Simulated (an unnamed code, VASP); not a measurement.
**One calculation of Au, two programs**

File POSCAR:

```
Au
1.0
    1.5574436919      0.8991905347      7.5270276373
   -1.5574436919      0.8991905347      7.5270276373
    0.0000000000     -1.7983810696      7.5270276373
Au
3
Direct
    0.0000000000      0.0000000000      0.0000000000
    0.2222200000      0.2222200000      0.2222200000
    0.7777800000      0.7777800000      0.7777800000
```

File INCAR.step1:

```
SYSTEM = Au
PREC = Accurate
ENCUT = 600
ISMEAR = 0
SIGMA = 0.1
LREAL = .False.
LASPH = .True.
NELM = 100
GGA = PE
ALGO = Normal
EDIFF = 1E-4
LWAVE = .True.
LCHARG = .False.
```

The input INCAR.step2:

```
SYSTEM = Au
PREC = Accurate
ENCUT = 600
EDIFF = 1E-6
ISMEAR = 0
SIGMA = 0.1
LREAL = .False.
LASPH = .True.
NELM = 100
ALGO = Normal
ISIF = 3
LWAVE = .False.
LCHARG = .False.
METAGGA = R2SCAN
LMIXTAU = .True.
IBRION = 2
NSW = 90
EDIFFG = -0.04
ISTART = 1
```

File KPOINTS:

```
Automatic mesh
0
Gamma
  6 6 6
  0 0 0
```

Input for the unnamed code:

```yaml
crystal:
  lattice:
    - [1.5574436919, 0.8991905347, 7.5270276373]
    - [-1.5574436919, 0.8991905347, 7.5270276373]
    - [0.0, -1.7983810696, 7.5270276373]
  atoms:
    - { symbol: Au, position: [0.0, 0.0, 0.0] }
    - { symbol: Au, position: [0.22222, 0.22222, 0.22222] }
    - { symbol: Au, position: [0.77778, 0.77778, 0.77778] }
basis:
  ecutwfc: 500
kpoints:
  mp_grid: { grid: [6, 6, 6] }
hamiltonian:
  xc: r2scan
scf:
  occupations: { method: gaussian, width: 0.1 }
  lower_state_search: "off"
output:
  forces: true
  stress: true
  eigenvalues: true
relax:
  adjacent_minimum: "off"
  f_tol: 0.04
  max_steps: 70
  cell: { stress_tol: 0.4 }
```

Alike in both runs: task relaxation of cell and atoms; functional r2SCAN; k mesh 6 × 6 × 6; occupations gaussian, width 0.1 eV; no spin polarisation.

```csv
,VASP,unnamed code
version,VASP 6.6.1,unnamed code
potentials or method,"VASP PAW PBE potentials, release 64 (Au), cutoff 600 eV","scalar-relativistic, plane waves, PAW"
valence electrons in the cell,33,57
```

The unnamed code gave:

- gap on the k mesh at the Fermi level, each at its own relaxed structure (eV): none
- relaxed volume (Å³/atom): 17.69
- relaxed cell length with the largest relative difference (Å): 7.142

Task: Which values does VASP return?

Result: gap on the k mesh at the Fermi level, each at its own relaxed structure (eV): none; relaxed volume (Å³/atom): 17.74; relaxed cell length with the largest relative difference (Å): 7.289.

VASP's potentials were made for PBE, not for r2SCAN. A gap of «none» marks a metal or a gap that the smearing closes. VASP's potentials hold 33 valence electrons a cell and the unnamed code's 57, so a difference there can come from the potentials and not from the codes.

The k mesh is coarse, so the values compare programs but aren't converged. Spin-orbit coupling is off throughout. Noted on VASP's run: the volume moved by over 15 %.
